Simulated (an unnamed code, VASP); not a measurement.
Two plane-wave programs on Si

```
Si
1.0
    -3.37335    3.37335    1.94644
     3.37335   -3.37335    1.94644
     3.37335    3.37335   -1.94644
Si
4
Cartesian
  1.2050 1.2050 -0.0708
  2.1683 2.1683 1.8757
  2.1683 -2.1683 2.0172
  -2.1683 2.1683 2.0172
```

Change from the starting cell: mode 4 frozen in at -0.070 Å, equal normal strain along x, y and z +0.0083.

Alike in both runs: task single point; functional PBE; k mesh 10 × 10 × 10; occupations gaussian, width 0.05 eV; no spin polarisation.

|  | VASP | unnamed code |
| --- | --- | --- |
| version | VASP 6.6.1 | unnamed code |
| potentials or method | VASP PAW PBE potentials, release 64 (Si) | scalar-relativistic, plane waves, PAW |
| plane-wave cutoff (eV) | 520 | 420 |
| valence electrons in the cell | 16 | 16 |

```csv
,VASP,unnamed code,unnamed code less VASP
gap on the k mesh at the Fermi level (eV),0.41,0.41,-0.001
least direct gap on the mesh (eV),0.56,0.56,0.000
pressure (GPa),-2.1,-2.1,+0.05
rms of the force components (eV/Å),0.109,0.109,-0.0004
```

Atom by atom the forces differ by 0.001 eV/Å (rms over components). The functional is the same, so the differences come from potentials, cutoffs and numerics.

Cost of the runs:

|  | VASP | unnamed code |
| --- | --- | --- |
| wall time | not given | 9 s |
| run on | 1 core | 1 thread |
| processor | Intel Xeon 6975P-C | Intel Xeon Platinum 8488C (Sapphire Rapids) |
| launch command | `mpirun -np 1 vasp_std > vasp.out` | `dft run input.yaml --threads 1 --pin off --max-ram 2048MiB --backend cpu --events-out ev --progress --plain --runs-dir out` |

Each run was timed once on a host shared with other jobs, which can slow it. A run may also have computed things that aren't shown. The unnamed code was a development build.
